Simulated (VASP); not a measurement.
Wanted: the native input for a VASP 6.6.1 run.

```yaml
Task: single point
Functional: r2SCAN
Potentials_or_basis: VASP PAW PBE potentials, release 64 (Ga_d, P)
Cutoff: 550 eV
k_mesh: 8 × 8 × 8
Occupations: gaussian, width 0.01 eV
Spin: no spin polarisation
Dipole_correction: no
Further_INCAR_settings: ALGO = Normal; EDIFF = 1e-06; NBANDS = 16
```

Crystal: GaP.

```
CELL_PARAMETERS angstrom
0.00000 2.72550 2.72550
2.72550 0.00000 2.72550
2.72550 2.72550 0.00000
ATOMIC_POSITIONS crystal
Ga 0.00000 0.00000 0.00000
P 0.25000 0.25000 0.25000
```

One way to write it, as run:

POSCAR

```
GaP
1.0
    0.0000000000      2.7255000000      2.7255000000
    2.7255000000      0.0000000000      2.7255000000
    2.7255000000      2.7255000000      0.0000000000
Ga P
1 1
Direct
    0.0000000000      0.0000000000      0.0000000000
    0.2500000000      0.2500000000      0.2500000000
```

INCAR.step1

```
PREC = Accurate
ENCUT = 550
ISMEAR = 0
SIGMA = 0.01
LREAL = F
LASPH = T
NELM = 120
NBANDS = 16
GGA = PE
ALGO = Normal
EDIFF = 1E-5
LWAVE = T
LCHARG = F
GGA_COMPAT = F
```

INCAR.step2

```
PREC = Accurate
ENCUT = 550
EDIFF = 1E-6
ISMEAR = 0
SIGMA = 0.01
LREAL = F
LASPH = T
NELM = 120
ALGO = Normal
ISIF = 2
LWAVE = F
LCHARG = F
METAGGA = R2SCAN
LMIXTAU = T
NBANDS = 16
ISTART = 1
GGA_COMPAT = F
```

KPOINTS

```
Automatic mesh
0
Gamma
  8 8 8
```

Potentials or basis: VASP PAW PBE potentials, release 64 (Ga_d, P).

Command:

```bash
$ cat potpaw_PBE.64/Ga_d/POTCAR potpaw_PBE.64/P/POTCAR > POTCAR
$ cp INCAR.step1 INCAR
$ mpirun -np 1 vasp_std > vasp.out
$ cp INCAR.step2 INCAR
$ mpirun -np 1 vasp_std > vasp.out
```

It gave:

The pressure is 0.0 GPa and the band gap on the k mesh is 1.90 eV (least direct gap 2.34 eV).

Caveat: the PAW data sets were made with another functional, which shifts forces and pressure a little.

It took 89 s on 1 thread of Intel Xeon 8481C (shared host), peak memory 0.18 GiB.
